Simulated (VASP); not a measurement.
Crystal: CsBr.

```xyz
2
Lattice="4.3196 0.0000 0.0000 0.0000 4.3196 0.0000 0.0000 0.0000 4.3196" Properties=species:S:1:pos:R:3 pbc="T T T"
Cs    0.0000    0.0000    0.0000
Br    2.1598    2.1598    2.1598
```

Base run:

- Program: VASP 6.6.1
- Functional: PBE-based screened hybrid with 10 % exact exchange
- Potentials or basis: VASP PAW PBE potentials, release 64 (Cs_sv, Br)
- Cutoff: 400 eV
- k mesh: 4 × 4 × 4
- Occupations: gaussian, width 0.01 eV
- Spin: no spin polarisation

Its results: band gap on the k mesh 5.02 eV (least direct gap 5.03 eV); pressure 0.5 GPa.

**Question.** The run is repeated on the same cell with these changes: functional from PBE-based screened hybrid with 10 % exact exchange to PBE; cutoff from 400 eV to 500 eV; k mesh from 4 × 4 × 4 to 2 × 2 × 2. What comes out?

**Answer.** Band gap on the k mesh 4.37 eV (least direct gap 4.38 eV); pressure 1.5 GPa.

Several settings changed at once.

Caveats: some runs use coarse meshes; spin-orbit coupling is left out, which moves the levels of the heavy elements; the PAW data sets were made with another functional, which shifts forces and pressure a little (at least some runs).

A k mesh can miss the band edges.

Time and hardware: of two timed runs behind this (inputs of 2 atoms), the shorter took 7.5 s of wall time and the longer 5 min, on one MPI rank of AMD EPYC 7R43 (Zen 3). Of these: PBE single point, 7.5 s. Launch command: `mpirun -np 1 vasp_std > vasp.out`. The hosts were shared with other jobs.
